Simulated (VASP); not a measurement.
# NiO2 in VASP: single point with r2SCAN

Aim: the single point of NiO2 with r2SCAN.

All numbers are computed with VASP 6.6.1; they aren't measurements. Logs are shortened: lines on timing, memory, paths and dates and some standing lists are left out, and cuts for length are marked.

**1. The cell of the first run**

The cell holds a slab with vacuum, 3 atoms: a = 2.811 Å, b = 2.811 Å, c = 29.766 Å, α = 90.00°, β = 90.00°, γ = 120.00°.

**2. Single point, r2SCAN**

Input file POSCAR:

```
NiO2
1.0
    2.8111734168      0.0000000000      0.0000000000
   -1.4055867084      2.4345350124      0.0000000000
    0.0000000000      0.0000000000     29.7663340235
O Ni
2 1
Direct
    0.9966341258      0.9932682517      0.4682328553
    0.6632971855      0.3265943710      0.5317671447
    0.3299656557      0.6599313113      0.5000000000
```

Input file INCAR.step1:

```
PREC = Accurate ; ENCUT = 580
ISMEAR = 0 ; SIGMA = 0.02
LREAL = False ; LASPH = True
NELM = 120 ; LDIPOL = True
IDIPOL = 3 ; DIPOL = 0.5 0.5 0.500
NBANDS = 22 ; GGA = PE
ALGO = Normal ; EDIFF = 1E-5
LWAVE = True ; LCHARG = False
GGA_COMPAT = False ; NELMDL = -8
```

Input file INCAR.step2:

```
PREC = Accurate ; ENCUT = 580
EDIFF = 1E-6 ; ISMEAR = 0
SIGMA = 0.02 ; LREAL = False
LASPH = True ; NELM = 120
ALGO = Normal ; ISIF = 2
LWAVE = False ; LCHARG = False
LDIPOL = True ; IDIPOL = 3
DIPOL = 0.5 0.5 0.500 ; METAGGA = R2SCAN
LMIXTAU = True ; NBANDS = 22
ISTART = 1 ; GGA_COMPAT = False
```

Input file KPOINTS:

```
Automatic mesh
0
Gamma
  12 12 1
```

Potentials or basis: VASP PAW PBE potentials, release 64 (O, Ni_sv_GW).

Started as:

```bash
$ cat potpaw_PBE.64/O/POTCAR potpaw_PBE.64/Ni_sv_GW/POTCAR > POTCAR
$ cp INCAR.step1 INCAR
$ mpirun -np 1 vasp_std > vasp.out
$ cp INCAR.step2 INCAR
$ mpirun -np 1 vasp_std > vasp.out
```

OUTCAR:

```text
PREC = Accurate
   ENCUT = 580
   EDIFF = 1E-6
   ISMEAR = 0
   LREAL = False
   LASPH = True
   NELM = 120
   ISIF = 2
   METAGGA = R2SCAN
   ISTART = 1

 ion  position               nearest neighbor table
   1  0.997  0.993  0.468-   3 1.88   3 1.88   3 1.88
   2  0.663  0.327  0.532-   3 1.88   3 1.88   3 1.88
   3  0.330  0.660  0.500-   1 1.88   2 1.88   2 1.88   1 1.88   2 1.88   1 1.88

  LATTYP: Found a hexagonal cell.
 ALAT       =     2.8111734168
 C/A-ratio  =    10.5885797886

  Lattice vectors:

 A1 = (   2.8111734168,   0.0000000000,   0.0000000000)
 A2 = (  -1.4055867084,   2.4345350124,   0.0000000000)
 A3 = (   0.0000000000,   0.0000000000,  29.7663340235)

Analysis of symmetry for initial positions (statically):
=====================================================================
 Subroutine PRICEL returns:
 Original cell was already a primitive cell.

 Routine SETGRP: Setting up the symmetry group for a
 hexagonal supercell.

 Subroutine GETGRP returns: Found 12 space group operations
 (whereof  2 operations were pure point group operations)
 out of a pool of 24 trial point group operations.

The static configuration has the point symmetry C_1h.
 The point group associated with its full space group is D_3d.

Analysis of symmetry for dynamics (positions and initial velocities):
=====================================================================
 Subroutine PRICEL returns:
 Original cell was already a primitive cell.

 Routine SETGRP: Setting up the symmetry group for a
 hexagonal supercell.

 Subroutine GETGRP returns: Found 12 space group operations
 (whereof  2 operations were pure point group operations)
 out of a pool of 24 trial point group operations.

The dynamic configuration has the point symmetry C_1h.
 The point group associated with its full space group is D_3d.

 Subroutine INISYM returns: Found 12 space group operations
 (whereof  2 operations are pure point group operations),
 and found     1 'primitive' translations

----------------------------------------------------------------------------------------

                                     Primitive cell

  volume of cell :     203.7178

  direct lattice vectors                    reciprocal lattice vectors
     2.811173417  0.000000000  0.000000000     0.355723341  0.205378028  0.000000000
    -1.405586708  2.434535012  0.000000000     0.000000000  0.410756056  0.000000000
     0.000000000  0.000000000 29.766334024     0.000000000  0.000000000  0.033595000

  length of vectors
     2.811173417  2.811162521 29.766334024     0.410754464  0.410756056  0.033595000

  position of ions in fractional coordinates (direct lattice)
     0.996634126  0.993268252  0.468232855
     0.663297185  0.326594371  0.531767145
     0.329965656  0.659931311  0.500000000

  ion indices of the primitive-cell ions
   primitive index   ion index
                 1           1
                 2           2
                 3           3

----------------------------------------------------------------------------------------

 KPOINTS: Automatic mesh

Automatic generation of k-mesh.
 Grid dimensions read from file:
 generate k-points for:   12   12    1

 Generating k-lattice:

  Cartesian coordinates                     Fractional coordinates (reciprocal lattice)
     0.029643612  0.017114836  0.000000000     0.083333333 -0.000000000  0.000000000
     0.000000000  0.034229671  0.000000000     0.000000000  0.083333333  0.000000000
     0.000000000  0.000000000  0.033595000     0.000000000  0.000000000  1.000000000

  Length of vectors
     0.034229539  0.034229671  0.033595000

  Shift w.r.t. Gamma in fractional coordinates (k-lattice)
     0.000000000  0.000000000  0.000000000

 Subroutine IBZKPT returns following result:
 ===========================================

 Found     19 irreducible k-points:

 Following reciprocal coordinates:
            Coordinates               Weight
  0.000000  0.000000  0.000000      1.000000
  0.083333  0.000000  0.000000      6.000000
  0.166667  0.000000  0.000000      6.000000
  0.250000  0.000000  0.000000      6.000000
  0.333333  0.000000  0.000000      6.000000
  0.416667  0.000000  0.000000      6.000000
[... 11 lines left out ...]
  0.333333  0.250000  0.000000     12.000000
  0.333333  0.333333  0.000000      2.000000
   k-points           NKPTS =     19   k-points in BZ     NKDIM =     19   number of bands    NBANDS=     22
   number of dos      NEDOS =    301   number of ions     NIONS =      3
   total plane-waves  NPLWV = 138240
   dimension x,y,z NGX =    24 NGY =   24 NGZ =  240
   dimension x,y,z NGXF=    48 NGYF=   48 NGZF=  480
   ions per type =               2   1
   NGX,Y,Z   is equivalent  to a cutoff of  14.19, 14.19, 13.40 a.u.
   NGXF,Y,Z  is equivalent  to a cutoff of  28.39, 28.39, 26.81 a.u.
 SYSTEM =  unknown system
   PREC   = accura    normal or accurate (medium, high low for compatibility)
   ISTART =      1    job   : 0-new  1-cont  2-samecut
   ICHARG =      0    charge: 1-file 2-atom 10-const
   ISPIN  =      1    spin polarized calculation?
   LNONCOLLINEAR =      F non collinear calculations
   LSORBIT =      F    spin-orbit coupling
   LASPH  =      T    aspherical Exc in radial PAW
   ENCUT  =  580.0 eV  42.63 Ry    6.53 a.u.   5.52  5.52 58.45*2*pi/ulx,y,z
   NELM   =    120;   NELMIN=  2; NELMDL=  0     # of ELM steps
   EDIFF  = 0.1E-05   stopping-criterion for ELM
   LREAL  =      F    real-space projection
   EDIFFG = 0.1E-04   stopping-criterion for IOM
   NSW    =      0    number of steps for IOM
   IBRION =     -1    ionic relax: 0-MD 1-quasi-New 2-CG
   NFREE  =      0    steps in history (QN), initial steepest desc. (CG)
   ISIF   =      2    stress and relaxation
   ISYM   =      2    0-nonsym 1-usesym 2-fastsym
   POTIM  = 0.5000    time-step for ionic-motion
   TEBEG  =    0.0;   TEEND  =   0.0 temperature during run
   PSTRESS=    0.0 pullay stress
   NELECT =      30.0000    total number of electrons
   NUPDOWN=      -1.0000    fix difference up-down
   EMIN   =  10.00;   EMAX   =-10.00  energy-range for DOS
   EFERMI =   0.00;   METHOD = LEGACY
   ISMEAR =     0;   SIGMA  =   0.02  broadening in eV -4-tet -1-fermi 0-gaus
   EFERMI_NEDOS =   21; number of points for ismear=-14 and -15
   IALGO  =     38    algorithm
   IMIX   =      4    mixing-type and parameters
     AMIX     =   0.40;   BMIX     =  1.00
     AMIX_MAG =   1.60;   BMIX_MAG =  1.00
  volume/ion in A,a.u.               =      67.91       458.25
  Fermi-wavevector in a.u.,A,eV,Ry     =   0.864514  1.633695 10.168793  0.747385
  Thomas-Fermi vector in A             =   1.982622
   LORBIT       =      0    0 simple, 1 ext, 2 COOP (PROOUT), +10 PAW based schemes
   METAGGA = R2SCAN    functional components
   LHFCALC =     F    Hartree Fock is set to
   AEXX    =    0.0000 exact exchange contribution
   IVDW    =     0    specifies the selected vdW correction
   LEPSILON=     F    determine dielectric tensor
   LRPA    =     F    only Hartree local field effects (RPA)
 non-spin polarized calculation
 Gauss-broadening in eV      SIGMA  =   0.02
  energy-cutoff  :      580.00
  volume of cell :      203.72
 maximum number of plane-waves:      6597
 NGX is ok and might be reduce to    24
   NGX = 11   NGY = 11   NGZ =117

 number of electron      29.9999983 magnetization

 dipolmoment           0.000000      0.000000     -0.000000 electrons x Angstroem

 Free energy of the ion-electron system (eV)
  ---------------------------------------------------
  ext. energy  EPLUGINS =         0.00000000
  ---------------------------------------------------
  free energy    TOTEN  =       -27.49090781 eV

  energy without entropy =      -27.49090781  energy(sigma->0) =      -27.49090781

 E-fermi :  -7.0463     XC(G=0):  -1.9617

 val. band max:       -7.2456726768   @ k =   0.0833   0.0833   0.0000
 cond. band min:      -5.4892743052   @ k =   0.2500   0.0000   0.0000
 fundamental gap:      1.7563983716
 Fermi energy:        -7.0462642426

 k-point     1 :       0.0000    0.0000    0.0000
  band No.  band energies     occupation
      1    -114.8179      2.00000
      2     -73.7832      2.00000
      3     -73.7832      2.00000
      4     -73.5308      2.00000
      5     -27.3079      2.00000
      6     -25.0657      2.00000
[... 14 lines left out ...]
     21       2.0759      0.00000
     22       2.2284      0.00000

 k-point     2 :       0.0833    0.0000    0.0000
  band No.  band energies     occupation
      1    -114.8175      2.00000
      2     -73.7861      2.00000
      3     -73.7838      2.00000
      4     -73.5303      2.00000
      5     -27.2200      2.00000
      6     -25.0686      2.00000
[... 14 lines left out ...]
     21       2.2493      0.00000
     22       2.4257      0.00000

 k-point     3 :       0.1667    0.0000    0.0000
  band No.  band energies     occupation
      1    -114.8165      2.00000
      2     -73.7943      2.00000
      3     -73.7858      2.00000
      4     -73.5288      2.00000
      5     -26.9698      2.00000
      6     -25.0802      2.00000
[... 14 lines left out ...]
     21       2.7642      0.00000
     22       3.0005      0.00000
[... 351 lines left out ...]
 k-point    18 :       0.3333    0.2500    0.0000
  band No.  band energies     occupation
      1    -114.8125      2.00000
      2     -73.8202      2.00000
      3     -73.8074      2.00000
      4     -73.5231      2.00000
      5     -25.4791      2.00000
      6     -25.3044      2.00000
[... 14 lines left out ...]
     21       8.3789      0.00000
     22       8.4516      0.00000

 k-point    19 :       0.3333    0.3333    0.0000
  band No.  band energies     occupation
      1    -114.8125      2.00000
      2     -73.8149      2.00000
      3     -73.8149      2.00000
      4     -73.5228      2.00000
      5     -25.3625      2.00000
      6     -25.3625      2.00000
[... 14 lines left out ...]
     21       8.9587      0.00000
     22       9.4026      0.00000

------------------------ aborting loop because EDIFF is reached ----------------------------------------

 vacuum level on the upper side and lower side of the slab       (xc-potential included)         0.003         0.003

  FORCE on cell =-STRESS in cart. coord.  units (eV):
  Direction    XX          YY          ZZ          XY          YZ          ZX
  --------------------------------------------------------------------------------------
  -------------------------------------------------------------------------------------
  Total       -1.8156541     -1.8156354     -1.1096270      0.0000000      0.0000000      0.0000000
  in kB      -14.2795557    -14.2794081     -8.7268714      0.0000000      0.0000000      0.0000000
  external PRESSURE =     -12.4286117 kB  Pullay stress =       0.0000000 kB

 VOLUME and BASIS-vectors are now :
 -----------------------------------------------------------------------------
  energy-cutoff  :      580.00
  volume of cell :      203.72
      direct lattice vectors                 reciprocal lattice vectors
     2.811173417  0.000000000  0.000000000     0.355723341  0.205378028  0.000000000
    -1.405586708  2.434535012  0.000000000     0.000000000  0.410756056  0.000000000
     0.000000000  0.000000000 29.766334024     0.000000000  0.000000000  0.033595000

 POSITION                                       TOTAL-FORCE (eV/Angst)
 -----------------------------------------------------------------------------------
      1.40559      2.41815     13.93758        -0.000000     -0.000000      0.362580
      1.40559      0.79511     15.82876         0.000000      0.000000     -0.362580
      0.00000      1.60663     14.88317        -0.000000     -0.000000      0.000000
 -----------------------------------------------------------------------------------
    total drift:                               -0.000003     -0.000381     -0.000031

  FREE ENERGIE OF THE ION-ELECTRON SYSTEM (eV)
  ---------------------------------------------------
  free  energy   TOTEN  =       -27.4909078117 eV

  energy  without entropy=      -27.4909078117  energy(sigma->0) =      -27.49090781

 vacuum level on the upper side and lower side of the slab         1.568         1.568
```

Wall time 11 min (1 thread of Intel Xeon Platinum 8259CL at 2.50GHz (Skylake/Cascade Lake), shared host); peak memory 0.47 GiB.

Results:

```
Free energy            : -27.4909 eV
Largest force          : 0.363 eV/Å
Band gap on the k mesh : 1.76 eV (least direct gap 1.97 eV)
```

Forces in eV/Å, atoms in the order of the input:
```
O    0.000  0.000  0.363
O    0.000  0.000 -0.363
Ni   0.000  0.000  0.000
```

Caveat: the PAW data sets were made with another functional, which shifts forces and pressure a little; the run has no spin polarisation. Spin polarisation is off, so any magnetic state and its effect on volume and gap are missing.
